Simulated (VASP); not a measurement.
Here is a VASP 6.6.1 calculation.

The input INCAR:

```
SYSTEM = Pb
  PREC = Accurate
  ENCUT = 500
  EDIFF = 1E-7
  ISMEAR = 0
  SIGMA = 0.1
  LREAL = .FALSE.
  LASPH = .TRUE.
  NELM = 120
  ALGO = Normal
  ISIF = 3
  LWAVE = .FALSE.
  LCHARG = .FALSE.
  GGA = PS
  IVDW = 12
  IBRION = 2
  NSW = 70
  EDIFFG = -0.004
  PSTRESS = 250.0
  GGA_COMPAT = .FALSE.
  NELMIN = 4
```

KPOINTS

```
regular mesh
0
G
  16 16 16
  0 0 0
```

Contents of POSCAR:

```
Pb
1.0
    0.0000000000      2.2332474982      2.2332474982
    2.2332474982      0.0000000000      2.2332474982
    2.2332474982      2.2332474982      0.0000000000
Pb
1
Direct
    0.0000000000      0.0000000000      0.0000000000
```

Potentials or basis: VASP PAW PBE potentials, release 64 (Pb_d).

Launch:

```console
$ cat potpaw_PBE.64/Pb_d/POTCAR > POTCAR
$ mpirun -np 1 vasp_std > vasp.out
```

Task: Estimate the relaxed cell.

Result: a = 3.158 Å, b = 3.158 Å, c = 3.158 Å, α = 60.00°, β = 60.00°, γ = 60.00°.

Task: Estimate the space group after relaxing (to 0.1 Å).

Result: Fm-3m (No. 225).

Task: Predict the band gap on the k mesh.

Result: Zero (bands 7 and 8 overlap by 12.02 eV).

Final structure:
```cif
data_structure
_symmetry_space_group_name_H-M 'P 1'
_symmetry_Int_Tables_number 1
_cell_length_a 3.1577
_cell_length_b 3.1577
_cell_length_c 3.1577
_cell_angle_alpha 60.000
_cell_angle_beta 60.000
_cell_angle_gamma 60.000
_cell_volume 22.26
loop_
_atom_site_label
_atom_site_type_symbol
_atom_site_fract_x
_atom_site_fract_y
_atom_site_fract_z
_atom_site_occupancy
Pb1 Pb 0.00000 0.00000 0.00000 1
```

Caveat: the cell is relaxed towards a set pressure, so the run minimises the enthalpy, not the energy; spin-orbit coupling is left out, which moves the levels of the heavy elements.

Timing: the PBEsol+D3(BJ) cell relaxation behind this needed 33 s of wall time on one MPI rank of Intel Xeon (Emerald Rapids). The host was shared, so the time is rough.
